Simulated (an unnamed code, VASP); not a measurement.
One calculation of SiO2, two programs

```
Si O
1.0
     4.69650    0.00000    0.00000
    -2.34825    4.06729    0.00000
     0.00000    0.00000    6.03146
Si O
3 6
Direct
  0.50000 0.00000 0.00000
  0.50000 0.50000 0.33333
  0.00000 0.50000 0.66667
  0.41593 0.20796 0.16667
  0.20796 0.41593 0.50000
  0.79204 0.20796 0.83333
  0.58407 0.79204 0.16667
  0.79204 0.58407 0.50000
  0.20796 0.79204 0.83333
```

Change from the starting cell: strain -0.080 along x and y, +0.080 along z, atoms carried along.

Alike in both runs: task single point; functional PBE; k mesh 6 × 6 × 4; occupations gaussian, width 0.05 eV; no spin polarisation.

|  | VASP | unnamed code |
| --- | --- | --- |
| version | VASP 6.6.1 | unnamed code |
| potentials or method | VASP PAW PBE potentials, release 64 (Si, O) | scalar-relativistic, plane waves, PAW |
| plane-wave cutoff (eV) | 520 | 420 |
| valence electrons in the cell | 48 | 48 |

VASP gave:

```
gap on the k mesh at the Fermi level (eV)                     : 5.44
least direct gap on the mesh (eV)                             : 5.45
pressure (GPa)                                                : 16.0
traceless stress, the component that is largest in VASP (GPa) : -7.83
rms of the force components (eV/Å)                            : 0.413
```

Task: Estimate the unnamed code's values.

Result: gap on the k mesh at the Fermi level (eV): 5.44; least direct gap on the mesh (eV): 5.45; pressure (GPa): 15.8; traceless stress, the component that is largest in VASP (GPa): -7.90; rms of the force components (eV/Å): 0.417.

Atom by atom the forces differ by 0.004 eV/Å (rms over components).

How long it took:

- unnamed code: 3.3 s of wall time on 2 threads of an Intel Xeon at 2.6 GHz (Ice Lake), started by `dft run input.yaml --threads 2 --pin off --max-ram 5120MiB --backend cpu --events-out ev --progress --plain --runs-dir out`.

Each time is that of a single run on a shared host, so it is rough. A run may also have computed things that aren't shown. The unnamed code was a development build. These times show the scale of the cost.
